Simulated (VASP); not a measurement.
Write the native input for VASP 6.6.1 that does the following.

| Property | Result |
| --- | --- |
| Task | single point |
| Functional | PBE |
| Potentials or basis | VASP PAW PBE potentials, release 64 (Pd) |
| Cutoff | 500 eV |
| k mesh | 6 × 6 × 6 |
| Occupations | fermi-dirac, width 0.0816 eV |
| Spin | no spin polarisation |
| Dipole correction | no |
| Further INCAR settings | ALGO = Normal; EDIFF = 1e-06; NBANDS = 50 |

The structure of Pd lies in POSCAR:

```
Pd
1.0
    0.0000000000      3.9469666398      3.9469666398
    3.9469666398      0.0000000000      3.9469666398
    3.9469666398      3.9469666398      0.0000000000
Pd
8
Direct
    0.0000000000      0.0000000000      0.0000000000
    0.0000000000      0.0000000000      0.5000000000
    0.0000000000      0.5000000000      0.0000000000
    0.0000000000      0.5000000000      0.5000000000
    0.5000000000      0.0000000000      0.0000000000
    0.5000000000      0.0000000000      0.5000000000
    0.5000000000      0.5000000000      0.0000000000
    0.5000000000      0.5000000000      0.5000000000
```

The input as run:

INCAR

```
SYSTEM = Pd
  PREC = Accurate
  ENCUT = 500
  EDIFF = 1E-6
  ISMEAR = -1
  SIGMA = 0.0816
  LREAL = .FALSE.
  LASPH = .TRUE.
  NELM = 120
  ALGO = Normal
  ISIF = 2
  LWAVE = .FALSE.
  LCHARG = .FALSE.
  GGA = PE
  NBANDS = 50
  GGA_COMPAT = .FALSE.
```

KPOINTS

```
Automatic mesh
0
G
  6 6 6
  0 0 0
```

Potentials or basis: VASP PAW PBE potentials, release 64 (Pd).

Command:

```console
$ cat potpaw_PBE.64/Pd/POTCAR > POTCAR
$ mpirun -np 1 vasp_std > vasp.out
```

Results of the run:

```yaml
Pressure: -0.7 GPa
Band_gap_on_the_k_mesh: zero (bands 40 and 41 overlap by 0.49 eV)
```

It took 2.1 min on 1 thread of Intel(R) Xeon(R) Processor (Emerald Rapids), on a shared host, peak memory 0.28 GiB.
